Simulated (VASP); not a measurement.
# Si3N2 (Cmc2_1) in VASP: a series of runs

Runs on Si3N2. Level: PBE. Tasks: single point.

All numbers are computed with VASP 6.6.1; they aren't measurements. Logs are shortened: lines on timing, memory, paths and dates and some standing lists are left out, and cuts for length are marked.

## 1. The cell of the first run

It takes space group Cmc2_1 (No. 36, orthorhombic). The conventional cell has a = 10.923 Å, b = 5.162 Å, c = 4.534 Å, α = 90.00°, β = 90.00°, γ = 90.00°. Si (site symmetry 1) has 3 N at 1.73 to 1.75 Å and 1 Si at 2.30 Å within 2.4 Å. Si (site symmetry m) has 4 Si at 2.30 to 2.50 Å within 3.0 Å. N (site symmetry 1) has 3 Si at 1.73 to 1.75 Å within 2.3 Å.

## 2. Single point, PBE (12.78 Å³/atom)

Input file INCAR:

```
SYSTEM = Si3N2
ALGO = Normal
EDIFF = 1E-6
ENCUT = 520
GGA = PE
ISIF = 2
ISMEAR = 0
LASPH = .True.
LCHARG = .True.
LELF = .True.
LREAL = .False.
LVHAR = .True.
LWAVE = .False.
NBANDS = 33
NELM = 100
PREC = Accurate
SIGMA = 0.02
```

Input file KPOINTS:

```
k-points
0
Gamma
  6 6 6
  0 0 0
```

Input file POSCAR:

```
Si3N2
1.0
    5.4615208514     -2.5811848894      0.0000000000
    5.4615208514      2.5811848894      0.0000000000
    0.0000000000      0.0000000000      4.5341738553
Si N
6 4
Direct
    0.6494914722      0.9952770331      0.2793960027
    0.0047229669      0.3505085278      0.2793960027
    0.9952770331      0.6494914722      0.7793960027
    0.3505085278      0.0047229669      0.7793960027
    0.3970949843      0.6029050157      0.6829683331
    0.6029050157      0.3970949843      0.1829683331
    0.3398509151      0.0563570799      0.1556198307
    0.9436429201      0.6601490849      0.1556198307
    0.0563570799      0.3398509151      0.6556198307
    0.6601490849      0.9436429201      0.6556198307
```

Potentials or basis: VASP PAW PBE potentials, release 64 (Si, N).

The run is started by

```console
$ cat potpaw_PBE.64/Si/POTCAR potpaw_PBE.64/N/POTCAR > POTCAR
$ mpirun -np 1 vasp_std > vasp.out
```

OUTCAR:

```text
SYSTEM = Si3N2
   EDIFF = 1E-6
   ENCUT = 520
   GGA = PE
   ISIF = 2
   ISMEAR = 0
   LASPH = .True.
   LREAL = .False.
   NELM = 100
   PREC = Accurate

 ion  position               nearest neighbor table
   1  0.649  0.995  0.279-  10 1.73   8 1.73   7 1.75   6 2.30   4 2.88   4 2.88   3 2.89   3 2.89
                             2 3.03   2 3.03
   2  0.005  0.351  0.279-   9 1.73   7 1.73   8 1.75   6 2.30   3 2.88   3 2.88   4 2.89   4 2.89
                             1 3.03   1 3.03
   3  0.995  0.649  0.779-   8 1.73  10 1.73   9 1.75   5 2.30   2 2.88   2 2.88   1 2.89   1 2.89
                             4 3.03   4 3.03
   4  0.351  0.005  0.779-   7 1.73   9 1.73  10 1.75   5 2.30   1 2.88   1 2.88   2 2.89   2 2.89
                             3 3.03   3 3.03
   5  0.397  0.603  0.683-   3 2.30   4 2.30   6 2.50   6 2.50
   6  0.603  0.397  0.183-   1 2.30   2 2.30   5 2.50   5 2.50
   7  0.340  0.056  0.156-   4 1.73   2 1.73   1 1.75
   8  0.944  0.660  0.156-   3 1.73   1 1.73   2 1.75
   9  0.056  0.340  0.656-   2 1.73   4 1.73   3 1.75
  10  0.660  0.944  0.656-   1 1.73   3 1.73   4 1.75

  LATTYP: Found a base centered orthorhombic cell.
 ALAT       =     5.1623697788
 B/A-ratio  =     2.1158968014
 C/A-ratio  =     0.8783124901

  Lattice vectors:

 A1 = (  -5.4615208514,  -2.5811848894,   0.0000000000)
 A2 = (   5.4615208514,  -2.5811848894,   0.0000000000)
 A3 = (   0.0000000000,   0.0000000000,   4.5341738553)

Analysis of symmetry for initial positions (statically):
=====================================================================
 Subroutine PRICEL returns:
 Original cell was already a primitive cell.

 Routine SETGRP: Setting up the symmetry group for a
 base centered orthorhombic supercell.

 Subroutine GETGRP returns: Found  4 space group operations
 (whereof  2 operations were pure point group operations)
 out of a pool of  8 trial point group operations.

The static configuration has the point symmetry C_1h.
 The point group associated with its full space group is C_2v.

Analysis of symmetry for dynamics (positions and initial velocities):
=====================================================================
 Subroutine PRICEL returns:
 Original cell was already a primitive cell.

 Routine SETGRP: Setting up the symmetry group for a
 base centered orthorhombic supercell.

 Subroutine GETGRP returns: Found  4 space group operations
 (whereof  2 operations were pure point group operations)
 out of a pool of  8 trial point group operations.

The dynamic configuration has the point symmetry C_1h.
 The point group associated with its full space group is C_2v.

 Subroutine INISYM returns: Found  4 space group operations
 (whereof  2 operations are pure point group operations),
 and found     1 'primitive' translations

----------------------------------------------------------------------------------------

                                     Primitive cell

  volume of cell :     127.8383

  direct lattice vectors                    reciprocal lattice vectors
     5.461520851 -2.581184889  0.000000000     0.091549591 -0.193709487  0.000000000
     5.461520851  2.581184889  0.000000000     0.091549591  0.193709487  0.000000000
     0.000000000  0.000000000  4.534173855     0.000000000  0.000000000  0.220547344

  length of vectors
     6.040755370  6.040755370  4.534173855     0.214253805  0.214253805  0.220547344

  position of ions in fractional coordinates (direct lattice)
     0.649491472  0.995277033  0.279396003
     0.004722967  0.350508528  0.279396003
     0.995277033  0.649491472  0.779396003
     0.350508528  0.004722967  0.779396003
     0.397094984  0.602905016  0.682968333
     0.602905016  0.397094984  0.182968333
     0.339850915  0.056357080  0.155619831
     0.943642920  0.660149085  0.155619831
     0.056357080  0.339850915  0.655619831
     0.660149085  0.943642920  0.655619831

  ion indices of the primitive-cell ions
   primitive index   ion index
                 1           1
                 2           2
                 3           3
                 4           4
                 5           5
                 6           6
                 7           7
                 8           8
                 9           9
                10          10

----------------------------------------------------------------------------------------

 KPOINTS: k-points

Automatic generation of k-mesh.
 Grid dimensions read from file:
 generate k-points for:    6    6    6

 Generating k-lattice:

  Cartesian coordinates                     Fractional coordinates (reciprocal lattice)
     0.015258265 -0.032284914  0.000000000     0.166666667  0.000000000  0.000000000
     0.015258265  0.032284914  0.000000000     0.000000000  0.166666667  0.000000000
     0.000000000  0.000000000  0.036757891     0.000000000  0.000000000  0.166666667

  Length of vectors
     0.035708967  0.035708967  0.036757891

[... 35 lines left out ...]
   LASPH  =      T    aspherical Exc in radial PAW
   ENCUT  =  520.0 eV  38.22 Ry    6.18 a.u.  11.23 11.23  8.43*2*pi/ulx,y,z
   NELM   =    100;   NELMIN=  2; NELMDL= -5     # of ELM steps
   EDIFF  = 0.1E-05   stopping-criterion for ELM
   LREAL  =      F    real-space projection
   EDIFFG = 0.1E-04   stopping-criterion for IOM
   NSW    =      0    number of steps for IOM
   IBRION =     -1    ionic relax: 0-MD 1-quasi-New 2-CG
   NFREE  =      0    steps in history (QN), initial steepest desc. (CG)
   ISIF   =      2    stress and relaxation
   ISYM   =      2    0-nonsym 1-usesym 2-fastsym
   POTIM  = 0.5000    time-step for ionic-motion
   TEBEG  =    0.0;   TEEND  =   0.0 temperature during run
   PSTRESS=    0.0 pullay stress
   NELECT =      44.0000    total number of electrons
   NUPDOWN=      -1.0000    fix difference up-down
   EMIN   =  10.00;   EMAX   =-10.00  energy-range for DOS
   EFERMI =   0.00;   METHOD = LEGACY
   ISMEAR =     0;   SIGMA  =   0.02  broadening in eV -4-tet -1-fermi 0-gaus
   EFERMI_NEDOS =   21; number of points for ismear=-14 and -15
   IALGO  =     38    algorithm
   IMIX   =      4    mixing-type and parameters
     AMIX     =   0.40;   BMIX     =  1.00
     AMIX_MAG =   1.60;   BMIX_MAG =  1.00
  volume/ion in A,a.u.               =      12.78        86.27
  Fermi-wavevector in a.u.,A,eV,Ry     =   1.147287  2.168058 17.908908  1.316268
  Thomas-Fermi vector in A             =   2.283968
   LORBIT       =      0    0 simple, 1 ext, 2 COOP (PROOUT), +10 PAW based schemes
   GGA     = PE    functional components
   LHFCALC =     F    Hartree Fock is set to
   AEXX    =    0.0000 exact exchange contribution
   IVDW    =     0    specifies the selected vdW correction
   LEPSILON=     F    determine dielectric tensor
   LRPA    =     F    only Hartree local field effects (RPA)
 non-spin polarized calculation
 Gauss-broadening in eV      SIGMA  =   0.02
  energy-cutoff  :      520.00
  volume of cell :      127.84
 maximum number of plane-waves:      3462
 NGX is ok and might be reduce to    48
   NGX = 23   NGY = 23   NGZ = 17

 number of electron      44.0000003 magnetization

 Free energy of the ion-electron system (eV)
  ---------------------------------------------------
  ext. energy  EPLUGINS =         0.00000000
  ---------------------------------------------------
  free energy    TOTEN  =       -71.14005160 eV

  energy without entropy =      -71.14005160  energy(sigma->0) =      -71.14005160

 E-fermi :   6.7029     XC(G=0): -10.4046

 val. band max:        6.5946927561   @ k =   0.5000   0.5000   0.0000
 cond. band min:       7.8614835720   @ k =  -0.1667   0.1667   0.0000
 fundamental gap:      1.2667908158
 Fermi energy:         6.7029025592

 k-point     1 :       0.0000    0.0000    0.0000
  band No.  band energies     occupation
      1     -11.5226      2.00000
      2      -8.9405      2.00000
      3      -8.5912      2.00000
      4      -8.3350      2.00000
      5      -2.6453      2.00000
      6      -2.4037      2.00000
[... 25 lines left out ...]
     32      14.3618      0.00000
     33      14.3935      0.00000
[... 797 lines left out ...]
      3      -8.6260      2.00000
      4      -8.3507      2.00000
      5      -3.3748      2.00000
      6      -2.0299      2.00000
[... 25 lines left out ...]
     32      13.9295      0.00000
     33      14.4502      0.00000

 [... further k-points ...]

------------------------ aborting loop because EDIFF is reached ----------------------------------------

  FORCE on cell =-STRESS in cart. coord.  units (eV):
  Direction    XX          YY          ZZ          XY          YZ          ZX
  --------------------------------------------------------------------------------------
  -------------------------------------------------------------------------------------
  Total        7.4826304      7.5168591      7.5779040      0.0000000      0.0000000      0.0000000
  in kB       93.7786553     94.2076389     94.9727055      0.0000000      0.0000000      0.0000000
  external PRESSURE =      94.3196665 kB  Pullay stress =       0.0000000 kB

 VOLUME and BASIS-vectors are now :
 -----------------------------------------------------------------------------
  energy-cutoff  :      520.00
  volume of cell :      127.84
      direct lattice vectors                 reciprocal lattice vectors
     5.461520851 -2.581184889  0.000000000     0.091549591 -0.193709487  0.000000000
     5.461520851  2.581184889  0.000000000     0.091549591  0.193709487  0.000000000
     0.000000000  0.000000000  4.534173855     0.000000000  0.000000000  0.220547344

 POSITION                                       TOTAL-FORCE (eV/Angst)
 -----------------------------------------------------------------------------------
      8.98294      0.89254      1.26683        -0.004425     -0.000600      0.002368
      1.94010      0.89254      1.26683         0.004425     -0.000600      0.002368
      8.98294     -0.89254      3.53392        -0.004425      0.000600      0.002368
      1.94010     -0.89254      3.53392         0.004425      0.000600      0.002368
      5.46152      0.53123      3.09670        -0.000000      0.008395      0.003105
      5.46152     -0.53123      0.82961        -0.000000     -0.008395      0.003105
      2.16390     -0.73175      0.70561         0.006804      0.005558     -0.003921
      8.75914     -0.73175      0.70561        -0.006804      0.005558     -0.003921
      2.16390      0.73175      2.97269         0.006804     -0.005558     -0.003921
      8.75914      0.73175      2.97269        -0.006804     -0.005558     -0.003921
 -----------------------------------------------------------------------------------
    total drift:                               -0.000000      0.000000     -0.000132

  FREE ENERGIE OF THE ION-ELECTRON SYSTEM (eV)
  ---------------------------------------------------
  free  energy   TOTEN  =       -71.1400516043 eV

  energy  without entropy=      -71.1400516043  energy(sigma->0) =      -71.14005160
```

Run time: 12 min. Hardware: 1 thread of Intel Xeon 8259CL, shared host; peak memory 0.36 GiB.

Results:

```
Free energy            : -71.1401 eV
Pressure               : 9.4 GPa
Largest force          : 0.010 eV/Å
Band gap on the k mesh : 1.27 eV (least direct gap 1.30 eV)
```

Forces on the atoms (eV/Å):
```
Si  -0.004 -0.001  0.002
Si   0.004 -0.001  0.002
Si  -0.004  0.001  0.002
Si   0.004  0.001  0.002
Si   0.000  0.008  0.003
Si   0.000 -0.008  0.003
N    0.007  0.006 -0.004
N   -0.007  0.006 -0.004
N    0.007 -0.006 -0.004
N   -0.007 -0.006 -0.004
```

Stress tensor (GPa, compression positive):
```
9.38 0.00 0.00
0.00 9.42 0.00
0.00 0.00 9.50
```

Levels at points of the mesh, in eV from the valence-band top:
```tsv
k point	band 20	band 21	band 22	band 23	band 24	band 25
(0.00, 0.00, 0.00)	-1.30	-0.93	-0.25	1.54	3.48	3.78
(0.50, 0.00, 0.00)	-1.09	-0.70	-0.63	1.40	2.85	3.78
(0.50, 0.50, 0.00)	-0.97	-0.30	0.00	1.91	2.94	3.91
(0.00, 0.00, 0.50)	-0.76	-0.45	-0.45	3.92	3.92	4.99
(0.50, 0.00, 0.50)	-2.26	-0.55	-0.55	3.90	3.90	4.66
(0.50, 0.50, 0.50)	-1.91	-1.57	-1.57	2.52	2.52	3.85
```

Caveat: the cell stands under pressure.

## 3. Single point, PBE

This run uses another cell than the first one, of 14.05 Å³/atom.

Input file INCAR:

```
PREC     = Accurate       # precision mode
ENCUT    = 520            # plane-wave cutoff, eV
EDIFF    = 1E-6           # SCF threshold, eV
ISMEAR   = 0              # smearing method
SIGMA    = 0.02           # smearing width, eV
LREAL    = False          # projectors in reciprocal space
LASPH    = True           # aspherical terms in the spheres
NELM     = 80             # most SCF steps
ALGO     = Normal         # electronic algorithm
ISIF     = 2              # what is computed and relaxed
LWAVE    = False          # write WAVECAR
LCHARG   = True           # write CHGCAR
GGA      = PE             # functional
LELF     = True           # ELF
LVHAR    = True         
NBANDS   = 33             # bands
```

Input file KPOINTS:

```
regular mesh
0
Gamma
  6 6 6
```

Input file POSCAR:

```
Si3N2
1.0
    5.6760281714     -2.6499088876      0.0000000000
    5.6760281714      2.6499088876      0.0000000000
    0.0000000000      0.0000000000      4.6699690482
Si N
6 4
Direct
    0.6466420019      0.9908808718      0.2789823506
    0.0091191282      0.3533579981      0.2789823506
    0.9908808718      0.6466420019      0.7789823506
    0.3533579981      0.0091191282      0.7789823506
    0.3865857753      0.6134142247      0.7079686847
    0.6134142247      0.3865857753      0.2079686847
    0.3373032230      0.0754282525      0.1435333071
    0.9245717475      0.6626967770      0.1435333071
    0.0754282525      0.3373032230      0.6435333071
    0.6626967770      0.9245717475      0.6435333071
```

Potentials or basis: VASP PAW PBE potentials, release 64 (Si, N).

The run is started by

```console
$ cat potpaw_PBE.64/Si/POTCAR potpaw_PBE.64/N/POTCAR > POTCAR
$ mpirun -np 1 vasp_std > vasp.out
```

It took 13 min on 1 thread of Intel Xeon 8259CL, shared host; peak memory 0.37 GiB.

The run converged. Its results:

- Free energy: -71.4970 eV
- Pressure: -0.2 GPa
- Largest force: 0.010 eV/Å
- Band gap on the k mesh: 1.16 eV (least direct gap 1.29 eV)

Forces on the atoms (eV/Å):
```
Si  -0.009 -0.001  0.002
Si   0.009 -0.001  0.002
Si  -0.009  0.001  0.002
Si   0.009  0.001  0.002
Si   0.000  0.006  0.001
Si   0.000 -0.006  0.001
N    0.005  0.005 -0.003
N   -0.005  0.005 -0.003
N    0.005 -0.005 -0.003
N   -0.005 -0.005 -0.003
```

Levels at points of the mesh, in eV from the valence-band top:
| k point | band 18 | band 19 | band 20 | band 21 | band 22 | band 23 | band 24 | band 25 | band 26 | band 27 |
| --- | --- | --- | --- | --- | --- | --- | --- | --- | --- | --- |
| (0.00, 0.00, 0.00) | -1.48 | -1.33 | -1.22 | -0.93 | -0.26 | 1.52 | 3.53 | 3.79 | 4.32 | 4.41 |
| (0.50, 0.00, 0.00) | -1.77 | -1.34 | -1.19 | -0.83 | -0.56 | 1.23 | 2.79 | 3.82 | 4.61 | 4.79 |
| (0.50, 0.50, 0.00) | -2.56 | -1.42 | -0.86 | -0.32 | 0.00 | 1.71 | 3.32 | 3.63 | 4.21 | 4.54 |
| (0.00, 0.00, 0.50) | -2.67 | -0.81 | -0.81 | -0.41 | -0.41 | 3.42 | 3.42 | 4.73 | 4.73 | 4.93 |
| (0.50, 0.00, 0.50) | -2.61 | -2.04 | -2.04 | -0.55 | -0.55 | 3.76 | 3.76 | 4.25 | 4.25 | 5.03 |
| (0.50, 0.50, 0.50) | -2.45 | -1.59 | -1.59 | -1.35 | -1.35 | 2.52 | 2.52 | 3.60 | 3.60 | 5.43 |

A k mesh can miss the band edges.

## 4. Single point, PBE

This run uses another cell than the first one, of 14.05 Å³/atom.

Input file INCAR:

```
SYSTEM = Si3N2
  ALGO = Normal
  EDIFF = 1E-6
  ENCUT = 520
  GGA = PE
  ISIF = 2
  ISMEAR = 0
  LASPH = .True.
  LCHARG = .False.
  LREAL = .False.
  LWAVE = .False.
  NBANDS = 33
  NELM = 100
  PREC = Accurate
  SIGMA = 0.01
```

Input file KPOINTS:

```
k-points
0
Gamma
  6 6 6
  0 0 0
```

Input file POSCAR:

```
Si3N2
1.0
    5.6768665164     -2.6497047671      0.0000000000
    5.6768665164      2.6497047671      0.0000000000
    0.0000000000      0.0000000000      4.6699140220
Si N
6 4
Direct
    0.6466158755      0.9909065378      0.2789736467
    0.0090934622      0.3533841245      0.2789736467
    0.9909065378      0.6466158755      0.7789736467
    0.3533841245      0.0090934622      0.7789736467
    0.3865812216      0.6134187784      0.7080022454
    0.6134187784      0.3865812216      0.2080022454
    0.3373063917      0.0754327799      0.1435252307
    0.9245672201      0.6626936083      0.1435252307
    0.0754327799      0.3373063917      0.6435252307
    0.6626936083      0.9245672201      0.6435252307
```

The run is started by

```console
$ cat potpaw_PBE.64/Si/POTCAR potpaw_PBE.64/N/POTCAR > POTCAR
$ mpirun -np 1 vasp_std > vasp.out
```

It took 12 min on 1 thread of Intel Xeon 8259CL, shared host; peak memory 0.37 GiB.

The run converged. Its results:

```yaml
Free_energy: -71.4970 eV
Pressure: -0.2 GPa
Largest_force: 0.010 eV/Å
Band_gap_on_the_k_mesh: 1.16 eV (least direct gap 1.29 eV)
```

Forces on the atoms (eV/Å):
```
Si  -0.009 -0.002  0.002
Si   0.009 -0.002  0.002
Si  -0.009  0.002  0.002
Si   0.009  0.002  0.002
Si   0.000  0.006  0.001
Si   0.000 -0.006  0.001
N    0.005  0.005 -0.003
N   -0.005  0.005 -0.003
N    0.005 -0.005 -0.003
N   -0.005 -0.005 -0.003
```

Stress tensor (GPa, compression positive):
```
-0.20  0.00  0.00
 0.00 -0.17  0.00
 0.00  0.00 -0.10
```

Levels at points of the mesh, in eV from the valence-band top:
```
           k point  band 18  band 19  band 20  band 21  band 22  band 23  band 24  band 25  band 26  band 27
(0.00, 0.00, 0.00)    -1.48    -1.33    -1.22    -0.93    -0.26     1.52     3.53     3.79     4.32     4.41
(0.50, 0.00, 0.00)    -1.77    -1.34    -1.19    -0.83    -0.56     1.23     2.79     3.83     4.61     4.78
(0.50, 0.50, 0.00)    -2.56    -1.42    -0.86    -0.32     0.00     1.71     3.32     3.63     4.21     4.54
(0.00, 0.00, 0.50)    -2.67    -0.81    -0.81    -0.41    -0.41     3.42     3.42     4.73     4.73     4.92
(0.50, 0.00, 0.50)    -2.61    -2.04    -2.04    -0.55    -0.55     3.76     3.76     4.25     4.25     5.03
(0.50, 0.50, 0.50)    -2.45    -1.59    -1.59    -1.35    -1.35     2.52     2.52     3.60     3.60     5.43
```

A k mesh can miss the band edges.

## 5. Overview

| cell | smearing | gap on the mesh (eV) | pressure (GPa) | largest force (eV/Å) |
| --- | --- | --- | --- | --- |
| a = 6.041, b = 6.041, c = 4.534 Å, angles 90.0, 90.0, 50.6°, 10 atoms, atomic positions A | gaussian 0.02 eV | 1.27 | 9.4 | 0.01 |
| a = 6.264, b = 6.264, c = 4.670 Å, angles 90.0, 90.0, 50.1°, 10 atoms, atomic positions B | gaussian 0.02 eV | 1.16 | -0.2 | 0.01 |
| a = 6.265, b = 6.265, c = 4.670 Å, angles 90.0, 90.0, 50.0°, 10 atoms, atomic positions B | gaussian 0.01 eV | 1.16 | -0.2 | 0.01 |

Alike in all rows: task single point; level PBE; potentials or basis VASP PAW PBE potentials, release 64 (Si, N); no spin polarisation; k mesh 6 × 6 × 6; cutoff (eV) 520.

Caveats: the cell stands under pressure (at least some runs).

Absolute energies hang on the potentials; compare differences alone.
